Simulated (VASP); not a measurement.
Input of a VASP 6.6.1 run:

The input INCAR:

```
SYSTEM = BN
ALGO = Normal
EDIFF = 1E-6
ENCUT = 600
GGA = PE
GGA_COMPAT = .FALSE.
ISIF = 2
ISMEAR = 0
LASPH = .TRUE.
LCHARG = .TRUE.
LELF = .TRUE.
LREAL = .FALSE.
LVHAR = .TRUE.
LWAVE = .FALSE.
NBANDS = 16
NELM = 120
PREC = Accurate
SIGMA = 0.05
```

KPOINTS

```
k-points
0
G
  12 12 6
  0 0 0
```

The input POSCAR:

```
BN
1.0
    2.5546214126      0.0000000000      0.0000000000
   -1.2773107063      2.2123670403      0.0000000000
    0.0000000000      0.0000000000      4.2245494609
B N
2 2
Direct
    0.6666666667      0.3333333333      0.9998064452
    0.3333333333      0.6666666667      0.4998064452
    0.6666666667      0.3333333333      0.6843714630
    0.3333333333      0.6666666667      0.1843714630
```

Potentials or basis: VASP PAW PBE potentials, release 64 (B, N).

The run is started by

```bash
$ cat potpaw_PBE.64/B/POTCAR potpaw_PBE.64/N/POTCAR > POTCAR
$ mpirun -np 1 vasp_std > vasp.out
```

**Question.** What does it give for the band gap on the k mesh?

**Answer.** 1.51 eV (least direct gap 5.64 eV).

**Question.** What does it give for the pressure?

**Answer.** 22.7 GPa.

Forces in eV/Å, atoms in the order of the input:
```
B    0.000  0.000  9.053
B    0.000  0.000  9.053
N    0.000  0.000 -9.053
N    0.000  0.000 -9.053
```

Caveat: the stress differs along the axes, from 6 to 56 GPa; forces of over 1 eV/Å act on the atoms, so gaps and moduli don't describe the material at rest. A k mesh can miss the band edges.

Run time: the PBE single point behind this (4 atoms in its input) took 47 s of wall time on one MPI rank of Intel Xeon 8481C. The host was shared, so the time is rough.
